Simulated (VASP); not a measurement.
# Si2W in VASP: notebook, part 2 of 2

VASP 6.6.1. Earlier steps stand in the parts before.

## 3. Single point, PBE

This run uses another cell than the first one, of 13.65 Å³/atom.

Input file INCAR:

```
  PREC = Accurate
  ENCUT = 520
  EDIFF = 1E-6
  ISMEAR = 0
  SIGMA = 0.1
  LREAL = False
  LASPH = True
  NELM = 60
  ALGO = Normal
  ISIF = 2
  LWAVE = False
  LCHARG = False
  GGA = PE
  NBANDS = 43
```

Input file KPOINTS:

```
Automatic mesh
0
Gamma
  6 6 4
```

Input file POSCAR:

```
Si2W
1.0
    4.6168523500      0.0000000000      0.0000000000
   -2.3084261800      3.9983114200      0.0000000000
    0.0000000000      0.0000000000      6.6532220800
Si W
6 3
Direct
    0.8363740100      0.6727480300      0.5000000000
    0.1636259900      0.8363740100      0.8333333300
    0.6727480300      0.8363740100      0.1666666700
    0.1636259900      0.3272519700      0.5000000000
    0.8363740100      0.1636259900      0.8333333300
    0.3272519700      0.1636259900      0.1666666700
    0.0000000000      0.5000000000      0.1666666700
    0.5000000000      0.5000000000      0.8333333300
    0.5000000000      0.0000000000      0.5000000000
```

Potentials or basis: VASP PAW PBE potentials, release 64 (Si, W_sv).

Command:

```console
cat potpaw_PBE.64/Si/POTCAR potpaw_PBE.64/W_sv/POTCAR > POTCAR
mpirun -np 1 vasp_std > vasp.out
```

OUTCAR:

```text
PREC = Accurate
   ENCUT = 520
   EDIFF = 1E-6
   ISMEAR = 0
   LREAL = False
   LASPH = True
   NELM = 60
   ISIF = 2
   GGA = PE

 ion  position               nearest neighbor table
   1  0.836  0.673  0.500-   3 2.57   2 2.57   8 2.59   7 2.59   4 2.62   9 2.65   9 2.65   9 2.69
                             4 2.69   4 2.69
   2  0.164  0.836  0.833-   1 2.57   6 2.57   9 2.59   7 2.59   5 2.62   8 2.65   8 2.65   8 2.69
                             5 2.69   5 2.69
   3  0.673  0.836  0.167-   1 2.57   5 2.57   9 2.59   8 2.59   6 2.62   7 2.65   7 2.65   7 2.69
                             6 2.69   6 2.69
   4  0.164  0.327  0.500-   6 2.57   5 2.57   8 2.59   7 2.59   1 2.62   9 2.65   9 2.65   9 2.69
                             1 2.69   1 2.69
   5  0.836  0.164  0.833-   4 2.57   3 2.57   9 2.59   7 2.59   2 2.62   8 2.65   8 2.65   8 2.69
                             2 2.69   2 2.69
   6  0.327  0.164  0.167-   4 2.57   2 2.57   9 2.59   8 2.59   3 2.62   7 2.65   7 2.65   7 2.69
                             3 2.69   3 2.69
   7  0.000  0.500  0.167-   1 2.59   4 2.59   2 2.59   5 2.59   3 2.65   6 2.65   6 2.65   3 2.65
                             3 2.69   6 2.69   9 3.20   9 3.20   8 3.20   8 3.20
   8  0.500  0.500  0.833-   1 2.59   4 2.59   3 2.59   6 2.59   2 2.65   5 2.65   2 2.65   5 2.65
                             5 2.69   2 2.69   9 3.20   9 3.20   7 3.20   7 3.20
   9  0.500  0.000  0.500-   2 2.59   5 2.59   3 2.59   6 2.59   1 2.65   4 2.65   4 2.65   1 2.65
                             4 2.69   1 2.69   7 3.20   7 3.20   8 3.20   8 3.20

  LATTYP: Found a hexagonal cell.
 ALAT       =     4.6168523500
 C/A-ratio  =     1.4410731762

  Lattice vectors:

 A1 = (   4.6168523500,   0.0000000000,   0.0000000000)
 A2 = (  -2.3084261800,   3.9983114200,   0.0000000000)
 A3 = (   0.0000000000,   0.0000000000,   6.6532220800)

Analysis of symmetry for initial positions (statically):
=====================================================================
 Subroutine PRICEL returns:
 Original cell was already a primitive cell.

 Routine SETGRP: Setting up the symmetry group for a
 hexagonal supercell.

 Subroutine GETGRP returns: Found 12 space group operations
 (whereof  4 operations were pure point group operations)
 out of a pool of 24 trial point group operations.
[... 158 lines left out ...]
 non-spin polarized calculation
 Gauss-broadening in eV      SIGMA  =   0.10
  energy-cutoff  :      520.00
  volume of cell :      122.82
 maximum number of plane-waves:      3343
 NGX is ok and might be reduce to    36

 number of electron      66.0000007 magnetization

 Free energy of the ion-electron system (eV)
  ---------------------------------------------------
  ext. energy  EPLUGINS =         0.00000000
  ---------------------------------------------------
  free energy    TOTEN  =       -73.83026080 eV

  energy without entropy =      -73.82790423  energy(sigma->0) =      -73.82908252

 E-fermi :  12.3850     XC(G=0): -12.4681

 val. band max:       12.3777601260   @ k =   0.5000   0.0000   0.5000
 cond. band min:      12.3925739640   @ k =   0.5000   0.0000   0.0000
 fundamental gap:      0.0148138380
 Fermi energy:        12.3850161296

 k-point     1 :       0.0000    0.0000    0.0000
  band No.  band energies     occupation
      1     -61.9822      2.00000
      2     -61.9704      2.00000
      3     -61.9704      2.00000
      4     -26.3453      2.00000
      5     -26.3408      2.00000
      6     -26.3408      2.00000
[... 955 lines left out ...]
     42      15.5291      0.00000
     43      15.6948      0.00000

------------------------ aborting loop because EDIFF is reached ----------------------------------------

  FORCE on cell =-STRESS in cart. coord.  units (eV):
  Direction    XX          YY          ZZ          XY          YZ          ZX
  --------------------------------------------------------------------------------------
  -------------------------------------------------------------------------------------
  Total       -0.2776441     -0.2776441     -0.4147866      0.0000000      0.0000000      0.0000000
  in kB       -3.6219662     -3.6219662     -5.4110398      0.0000000      0.0000000      0.0000000
  external PRESSURE =      -4.2183241 kB  Pullay stress =       0.0000000 kB

 VOLUME and BASIS-vectors are now :
 -----------------------------------------------------------------------------
  energy-cutoff  :      520.00
  volume of cell :      122.82
      direct lattice vectors                 reciprocal lattice vectors
     4.616852350  0.000000000  0.000000000     0.216597787  0.125052791  0.000000000
    -2.308426180  3.998311420  0.000000000     0.000000000  0.250105581  0.000000000
     0.000000000  0.000000000  6.653222080     0.000000000  0.000000000  0.150303114

 POSITION                                       TOTAL-FORCE (eV/Angst)
 -----------------------------------------------------------------------------------
      2.30843      2.68986      3.32661         0.000000     -0.001177     -0.000000
     -1.17527      3.34408      5.54435         0.001019     -0.000588     -0.000000
      1.17527      3.34408      1.10887        -0.001019     -0.000588     -0.000000
      0.00000      1.30846      3.32661        -0.000000      0.001177     -0.000000
      3.48370      0.65423      5.54435        -0.001019      0.000588     -0.000000
      1.13316      0.65423      1.10887         0.001019      0.000588     -0.000000
     -1.15421      1.99916      1.10887         0.000000     -0.000000      0.000000
      1.15421      1.99916      5.54435         0.000000     -0.000000      0.000000
      2.30843      0.00000      3.32661         0.000000     -0.000000     -0.000000
 -----------------------------------------------------------------------------------
    total drift:                               -0.000000     -0.000000      0.000036

  FREE ENERGIE OF THE ION-ELECTRON SYSTEM (eV)
  ---------------------------------------------------
  free  energy   TOTEN  =       -73.8302607957 eV

  energy  without entropy=      -73.8279042349  energy(sigma->0) =      -73.82908252
```

OSZICAR:

```text
N       E                     dE             d eps       ncg     rms          rms(c)
DAV:   1     0.638509529930E+03    0.63851E+03   -0.35053E+04  1878   0.156E+03
DAV:   2    -0.368079217159E+02   -0.67532E+03   -0.65148E+03  1931   0.447E+02
DAV:   3    -0.752535458357E+02   -0.38446E+02   -0.37153E+02  2245   0.979E+01
DAV:   4    -0.762625925959E+02   -0.10090E+01   -0.99708E+00  2220   0.148E+01
DAV:   5    -0.762834534718E+02   -0.20861E-01   -0.20809E-01  2276   0.219E+00    0.424E+01
DAV:   6    -0.741359657571E+02    0.21475E+01   -0.11442E+01  2228   0.164E+01    0.147E+01
DAV:   7    -0.738978864252E+02    0.23808E+00   -0.10973E+00  2158   0.411E+00    0.728E+00
DAV:   8    -0.738316617049E+02    0.66225E-01   -0.14851E-01  2190   0.216E+00    0.546E-01
DAV:   9    -0.738307068397E+02    0.95487E-03   -0.11444E-02  2369   0.435E-01    0.356E-01
DAV:  10    -0.738303896726E+02    0.31717E-03   -0.26792E-03  2257   0.322E-01    0.112E-01
DAV:  11    -0.738302635443E+02    0.12613E-03   -0.52949E-04  2236   0.134E-01    0.260E-02
DAV:  12    -0.738302621794E+02    0.13649E-05   -0.22150E-05  2294   0.238E-02    0.125E-02
DAV:  13    -0.738302609320E+02    0.12473E-05   -0.15346E-06  1420   0.620E-03    0.186E-03
DAV:  14    -0.738302607957E+02    0.13630E-06   -0.24828E-07  1149   0.226E-03
   1 F= -.73830261E+02 E0= -.73829083E+02  d E =-.235656E-02
```

Run time: 62 s. Hardware: 1 thread of Intel Xeon 6975P-C (Granite Rapids), shared host; peak memory 0.28 GiB.

Results:

| Property | Result |
| --- | --- |
| Free energy | -73.8303 eV |
| Pressure | -0.4 GPa |
| Band gap on the k mesh | 0.01 eV (least direct gap 0.64 eV) |

Caveat: spin-orbit coupling is left out, which moves the levels of the heavy elements. A k mesh can miss the band edges.

## 4. Single point, PBE

Input file INCAR:

```
ALGO     = Normal         # electronic algorithm
EDIFF    = 1E-7           # SCF threshold, eV
ENCUT    = 520            # plane-wave cutoff, eV
GGA      = PE             # functional
ISIF     = 2              # what is computed and relaxed
ISMEAR   = 0              # smearing method
LASPH    = True           # aspherical terms in the spheres
LCHARG   = True           # write CHGCAR
LELF     = True           # ELF
LREAL    = False          # projectors in reciprocal space
LVHAR    = True         
LWAVE    = False          # write WAVECAR
NBANDS   = 43             # bands
NELM     = 80             # most SCF steps
PREC     = Accurate       # precision mode
SIGMA    = 0.2            # smearing width, eV
```

Input file KPOINTS:

```
k-points
0
Gamma
  6 6 4
```

Input file POSCAR:

```
Si2W
1.0
    4.6146464592      0.0000138525     -0.0001084123
   -2.3073098254      3.9962351362      0.0000236031
   -0.0001872487     -0.0000689700      6.6457288122
Si W
6 3
Direct
    0.8363900459      0.6727684178      0.4999983344
    0.1636200691      0.8363858274      0.8333340129
    0.6727683500      0.8363881096      0.1666661395
    0.1636140172      0.3272158909      0.5000012320
    0.8363929608      0.1636138713      0.8333366009
    0.3272154581      0.1636219931      0.1666670700
   -0.0000104308      0.4999983710      0.1666684577
    0.5000024678      0.5000062653      0.8333283189
    0.5000070618      0.0000012536      0.4999998338
```

Command:

```console
cat potpaw_PBE.64/Si/POTCAR potpaw_PBE.64/W_sv/POTCAR > POTCAR
mpirun -np 1 vasp_std > vasp.out
```

It took 3.4 min on 1 thread of Intel Xeon 6975P-C (Granite Rapids), shared host; peak memory 0.44 GiB.

It converged, with:

```
Free energy            : -73.8336 eV
Pressure               : 0.1 GPa
Largest force          : 0.003 eV/Å
Band gap on the k mesh : 0.01 eV (least direct gap 0.64 eV)
```

Forces in eV/Å, atoms in the order of the input:
```
Si   0.000  0.003  0.000
Si  -0.003  0.002  0.000
Si   0.003  0.002  0.000
Si   0.000 -0.003  0.000
Si   0.003 -0.002  0.000
Si  -0.002 -0.002  0.000
W    0.001  0.000  0.000
W    0.000  0.000  0.001
W    0.000  0.000  0.000
```

Levels at points of the mesh, in eV from the valence-band top:
| k point | band 29 | band 30 | band 31 | band 32 | band 33 | band 34 | band 35 | band 36 | band 37 | band 38 |
| --- | --- | --- | --- | --- | --- | --- | --- | --- | --- | --- |
| (0.00, 0.00, 0.00) | -3.40 | -3.40 | -3.06 | -2.61 | -0.95 | 2.19 | 2.19 | 2.26 | 2.30 | 2.58 |
| (0.50, 0.00, 0.00) | -2.44 | -2.29 | -1.66 | -1.19 | -0.66 | 0.01 | 0.79 | 0.88 | 0.95 | 1.81 |
| (0.50, 0.50, 0.00) | -2.44 | -2.29 | -1.66 | -1.19 | -0.66 | 0.01 | 0.79 | 0.88 | 0.95 | 1.81 |
| (0.00, 0.50, 0.00) | -2.44 | -2.29 | -1.66 | -1.19 | -0.66 | 0.01 | 0.79 | 0.88 | 0.95 | 1.81 |
| (0.00, 0.00, 0.50) | -2.76 | -2.76 | -2.63 | -0.74 | -0.74 | 1.75 | 1.98 | 1.98 | 2.23 | 2.39 |
| (0.50, 0.00, 0.50) | -3.24 | -2.98 | -2.10 | -1.28 | 0.00 | 0.64 | 1.03 | 1.23 | 1.42 | 1.77 |
| (0.50, 0.50, 0.50) | -3.24 | -2.98 | -2.10 | -1.28 | 0.00 | 0.64 | 1.03 | 1.23 | 1.42 | 1.77 |
| (0.00, 0.50, 0.50) | -3.24 | -2.98 | -2.10 | -1.28 | 0.00 | 0.64 | 1.03 | 1.23 | 1.42 | 1.77 |

Caveat: spin-orbit coupling is left out, which moves the levels of the heavy elements. A k mesh can miss the band edges.

## 5. Single point, PBE

Input file INCAR:

```
  PREC = Accurate
  ENCUT = 520
  EDIFF = 1E-7
  ISMEAR = 0
  SIGMA = 0.1
  LREAL = F
  LASPH = T
  NELM = 100
  ALGO = Normal
  ISIF = 2
  LWAVE = F
  LCHARG = T
  GGA = PE
  LELF = T
  LVHAR = T
  NBANDS = 43
```

Input file KPOINTS:

```
Automatic mesh
0
Gamma
  12 12 6
```

Input file POSCAR:

```
Si2W
1.0
    4.6139992413      0.0000000029      0.0000000000
   -2.3069996232      3.9958405546      0.0000000000
    0.0000000000      0.0000000000      6.6463548496
Si W
6 3
Direct
    0.8363400872      0.6726801743      0.5000000000
    0.1636599128      0.8363400872      0.8333333333
    0.6726801743      0.8363400872      0.1666666667
    0.1636599128      0.3273198257      0.5000000000
    0.8363400872      0.1636599128      0.8333333333
    0.3273198257      0.1636599128      0.1666666667
    0.0000000000      0.5000000000      0.1666666667
    0.5000000000      0.5000000000      0.8333333333
    0.5000000000      0.0000000000      0.5000000000
```

Command:

```console
cat potpaw_PBE.64/Si/POTCAR potpaw_PBE.64/W_sv/POTCAR > POTCAR
mpirun -np 1 vasp_std > vasp.out
```

Run time: 4 min. Hardware: 1 thread of Intel Xeon 6975P-C (Granite Rapids), shared host; peak memory 0.43 GiB.

The run converged. Its results:

```yaml
Free_energy: -73.8339 eV
Pressure: 0.1 GPa
Largest_force: 0.004 eV/Å
Band_gap_on_the_k_mesh: 0.01 eV (least direct gap 0.64 eV)
```

Forces on the atoms (eV/Å):
```
Si   0.000  0.004  0.000
Si  -0.004  0.002  0.000
Si   0.004  0.002  0.000
Si   0.000 -0.004  0.000
Si   0.004 -0.002  0.000
Si  -0.004 -0.002  0.000
W    0.000  0.000  0.000
W    0.000  0.000  0.000
W    0.000  0.000  0.000
```

Levels at points of the mesh, in eV from the valence-band top:
| k point | band 31 | band 32 | band 33 | band 34 | band 35 | band 36 |
| --- | --- | --- | --- | --- | --- | --- |
| (0.00, 0.00, 0.00) | -3.05 | -2.61 | -0.95 | 2.20 | 2.20 | 2.26 |
| (0.50, 0.00, 0.00) | -1.66 | -1.19 | -0.66 | 0.01 | 0.79 | 0.88 |
| (0.00, 0.00, 0.50) | -2.63 | -0.74 | -0.74 | 1.75 | 1.98 | 1.98 |
| (0.50, 0.00, 0.50) | -2.10 | -1.28 | 0.00 | 0.64 | 1.03 | 1.23 |

Caveat: spin-orbit coupling is left out, which moves the levels of the heavy elements.

## 6. The runs side by side

| cell | k mesh | smearing | gap on the mesh (eV) | pressure (GPa) |
| --- | --- | --- | --- | --- |
| a = 4.614, b = 4.614, c = 6.646 Å, angles 90.0, 90.0, 120.0°, 9 atoms | 6 × 6 × 4 | gaussian 0.2 eV | 0.01 | 0.1 |
| a = 4.617, b = 4.617, c = 6.653 Å, angles 90.0, 90.0, 120.0°, 9 atoms | 6 × 6 × 4 | gaussian 0.1 eV | 0.01 | -0.4 |
| a = 4.615, b = 4.614, c = 6.646 Å, angles 90.0, 90.0, 120.0°, 9 atoms | 6 × 6 × 4 | gaussian 0.2 eV | 0.01 | 0.1 |
| a = 4.614, b = 4.614, c = 6.646 Å, angles 90.0, 90.0, 120.0°, 9 atoms | 12 × 12 × 6 | gaussian 0.1 eV | 0.01 | 0.1 |

Alike in all rows: task single point; level PBE; potentials or basis VASP PAW PBE potentials, release 64 (Si, W_sv); no spin polarisation; cutoff (eV) 520.

Caveats: spin-orbit coupling is left out, which moves the levels of the heavy elements.

Total energies depend on the potentials used, so only differences within one code and one set of settings carry meaning.

The gap in the log of VASP goes by the Fermi energy; the results here count the filled bands.